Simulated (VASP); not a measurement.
# PaSi2 (I4/mmm) in VASP: further runs, part 2 of 2

VASP 6.6.1.

**3. Single point, PBE+U, collinear spin**

This run uses another cell than the first one, of 19.80 Å³/atom.

The input, POSCAR:

```
PaSi2
1.0
   -1.7201801367      1.7201801367      5.0188544678
    1.7201801367     -1.7201801367      5.0188544678
    1.7201801367      1.7201801367     -5.0188544678
Pa Si
1 2
Direct
    0.0000000000      0.0000000000      0.0000000000
    0.2994409110      0.2994409110      0.0000000000
    0.7005590890      0.7005590890      0.0000000000
```

The input, INCAR.step1:

```
SYSTEM = PaSi2
ALGO = Normal ; EDIFF = 1E-6
ENCUT = 520 ; GGA = PE
ISIF = 2 ; ISMEAR = 0
ISPIN = 2 ; LASPH = .True.
LCHARG = .True. ; LDAU = .True.
LDAUJ = 0 0 ; LDAUL = 3 -1
LDAUPRINT = 1 ; LDAUTYPE = 2
LDAUU = 3 0 ; LMAXMIX = 6
LREAL = .False. ; LWAVE = .False.
MAGMOM = -0.96 0 0 ; NBANDS = 22
NELM = 150 ; PREC = Accurate
SIGMA = 0.05
```

The input, KPOINTS.step1:

```
k-points
0
Gamma
  12 12 12
  0 0 0
```

The input, INCAR.step2:

```
SYSTEM = PaSi2
ALGO = Normal ; EDIFF = 1E-6
ENCUT = 520 ; GGA = PE
ICHARG = 11 ; ISIF = 2
ISMEAR = -5 ; ISPIN = 2
LASPH = .True. ; LCHARG = .False.
LDAU = .True. ; LDAUJ = 0 0
LDAUL = 3 -1 ; LDAUPRINT = 1
LDAUTYPE = 2 ; LDAUU = 3 0
LMAXMIX = 6 ; LORBIT = 11
LREAL = .False. ; LWAVE = .False.
MAGMOM = -0.96 0 0 ; NEDOS = 1001
NELM = 150 ; PREC = Accurate
SIGMA = 0.05
```

The input, KPOINTS.step2:

```
k-points
0
Gamma
  18 18 18
  0 0 0
```

Potentials or basis: VASP PAW PBE potentials, release 64 (Pa, Si).

Started as:

```bash
> cat potpaw_PBE.64/Pa/POTCAR potpaw_PBE.64/Si/POTCAR > POTCAR
> cp INCAR.step1 INCAR
> cp KPOINTS.step1 KPOINTS
> mpirun -np 1 vasp_std > vasp.out
> cp INCAR.step2 INCAR
> cp KPOINTS.step2 KPOINTS
> mpirun -np 1 vasp_std > vasp.out
```

OUTCAR:

```text
SYSTEM = PaSi2
   EDIFF = 1E-6
   ENCUT = 520
   GGA = PE
   ICHARG = 11
   ISIF = 2
   ISMEAR = -5
   ISPIN = 2
   LASPH = .True.
   LORBIT = 11
   LREAL = .False.
   NELM = 150
   PREC = Accurate

 ion  position               nearest neighbor table
   1  0.000  0.000  0.000-   2 3.01   3 3.01   2 3.16   3 3.16   3 3.16   3 3.16   2 3.16   2 3.16
                             3 3.16   2 3.16
   2  0.299  0.299  0.000-   3 2.63   3 2.63   3 2.63   3 2.63   1 3.01   1 3.16   1 3.16   1 3.16
                             1 3.16
   3  0.701  0.701  0.000-   2 2.63   2 2.63   2 2.63   2 2.63   1 3.01   1 3.16   1 3.16   1 3.16
[... 1094 lines left out ...]
      direct lattice vectors                 reciprocal lattice vectors
    -1.720180137  1.720180137  5.018854468     0.000000000  0.290667233  0.099624327
     1.720180137 -1.720180137  5.018854468     0.290667233  0.000000000  0.099624327
     1.720180137  1.720180137 -5.018854468     0.290667233  0.290667233  0.000000000

 POSITION                                       TOTAL-FORCE (eV/Angst)
 -----------------------------------------------------------------------------------
      0.00000      0.00000      0.00000        -0.000000     -0.000000      0.000000
      0.00000      0.00000      3.00570         0.000000      0.000000      0.077338
      0.00000      0.00000      7.03201        -0.000000     -0.000000     -0.077338
 -----------------------------------------------------------------------------------
    total drift:                               -0.000000      0.000000     -0.000000

  FREE ENERGIE OF THE ION-ELECTRON SYSTEM (eV)
  ---------------------------------------------------
  free  energy   TOTEN  =       -19.3981571382 eV

  energy  without entropy=      -19.3981571382  energy(sigma->0) =      -19.39815714

 total charge

# of ion       s       p       d       f       tot
--------------------------------------------------
    1        2.191   5.896   1.592   0.864  10.542
    2        0.778   0.816   0.000   0.000   1.593
    3        0.778   0.816   0.000   0.000   1.593
--------------------------------------------------
tot          3.747   7.527   1.592   0.864  13.729

 magnetization (x)

# of ion       s       p       d       f       tot
--------------------------------------------------
    1       -0.000  -0.000  -0.000  -0.001  -0.001
    2        0.000   0.000   0.000   0.000   0.000
    3        0.000   0.000   0.000   0.000   0.000
--------------------------------------------------
tot         -0.000  -0.000  -0.000  -0.001  -0.001
```

Run time: 18 min. Hardware: 1 thread of Intel Xeon 6975P-C (Granite Rapids), shared host; peak memory 0.88 GiB.

What came out:

| Quantity | Value |
| --- | --- |
| Net moment | 0.00 μB per cell |
| Valence electrons inside the program's atomic spheres | Pa 10.54; Si 1.59 |

Levels at points of the mesh, in eV from the Fermi level:
Spin up:
```tsv
k point	band 6	band 7	band 8	band 9	band 10	band 11	band 12	band 13	band 14
(0.00, 0.00, 0.00)	-4.12	-3.98	-1.52	-1.46	-1.46	0.14	0.29	0.95	0.95
(0.50, 0.00, 0.00)	-7.88	-3.81	-2.01	-1.40	0.25	0.35	0.36	0.56	0.89
(0.50, 0.50, 0.00)	-5.90	-5.62	-4.64	-3.46	-1.85	-0.60	0.54	0.98	1.10
(0.50, 0.50, 0.50)	-6.92	-1.80	-1.75	-0.88	-0.88	-0.63	0.51	1.01	1.01
```
Spin down:
| k point | band 7 | band 8 | band 9 | band 10 | band 11 | band 12 | band 13 | band 14 |
| --- | --- | --- | --- | --- | --- | --- | --- | --- |
| (0.00, 0.00, 0.00) | -3.98 | -1.52 | -1.46 | -1.46 | 0.14 | 0.29 | 0.95 | 0.95 |
| (0.50, 0.00, 0.00) | -3.81 | -2.02 | -1.41 | 0.25 | 0.35 | 0.36 | 0.56 | 0.89 |
| (0.50, 0.50, 0.00) | -5.62 | -4.64 | -3.46 | -1.85 | -0.60 | 0.54 | 0.97 | 1.10 |
| (0.50, 0.50, 0.50) | -1.80 | -1.75 | -0.88 | -0.88 | -0.63 | 0.51 | 1.01 | 1.01 |

Eigenvalues of the final occupation matrices:
```tsv
site	spin	trace	eigenvalues
site 1 f	1	0.44	0.04 0.04 0.05 0.05 0.05 0.09 0.12
site 1 f	2	0.44	0.04 0.04 0.05 0.05 0.05 0.09 0.12
```

Caveat: spin-orbit coupling is left out, which moves the levels of the heavy elements; the U is typed as a test and isn't derived for this compound.
